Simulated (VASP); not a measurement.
Wanted: the native input for a VASP 6.6.1 run.

```
Task                   : single point
Functional             : PBEsol
Potentials or basis    : VASP PAW PBE potentials, release 64 (Al, Ru_pv)
Cutoff                 : 520 eV
k mesh                 : 10 × 10 × 10
Occupations            : gaussian, width 0.01 eV
Spin                   : no spin polarisation
Dipole correction      : no
Further INCAR settings : ALGO = Normal; EDIFF = 1e-06; NBANDS = 29
```

The structure of Al2Ru lies in POSCAR:

```
Al2Ru
1.0
    0.0000000000      3.9876480407      4.3850793490
    2.3505690918      0.0000000000      4.3850793490
    2.3505690918      4.0371219785      0.0544047871
Al Ru
4 2
Direct
    0.0812504469      0.4192707710      0.0793200423
    0.4219004114      0.0786385538      0.4234376362
    0.1687495531      0.8307292290      0.1706799577
    0.8280995886      0.1713614462      0.8265623638
    0.7500876947      0.7496560855      0.7503732051
    0.4999123053      0.5003439145      0.4996267949
```

This cell differs from its parent crystal: shear of c along a, cell held: +2.0 %, then relaxed in part.

The input as run:

INCAR

```
SYSTEM = Al2Ru
PREC = Accurate
ENCUT = 520
EDIFF = 1E-6
ISMEAR = 0
SIGMA = 0.01
LREAL = .False.
LASPH = .True.
NELM = 100
ALGO = Normal
ISIF = 2
LWAVE = .False.
LCHARG = .False.
GGA = PS
NBANDS = 29
```

KPOINTS

```
Automatic mesh
0
Gamma
  10 10 10
  0 0 0
```

Potentials or basis: VASP PAW PBE potentials, release 64 (Al, Ru_pv).

Command:

```bash
$ cat potpaw_PBE.64/Al/POTCAR potpaw_PBE.64/Ru_pv/POTCAR > POTCAR
$ mpirun -np 1 vasp_std > vasp.out
```

It gave:

* Pressure: 0.3 GPa
* Largest force: 0.004 eV/Å

Caveat: the cell differs from its parent crystal (shear of c along a, cell held: +2.0 %, then relaxed in part); the PAW data sets were made with another functional, which shifts forces and pressure a little.

Run time: 28 min on 1 thread of Oxide Virtual Turin-like Processor, with other jobs on the host, peak memory 0.95 GiB.
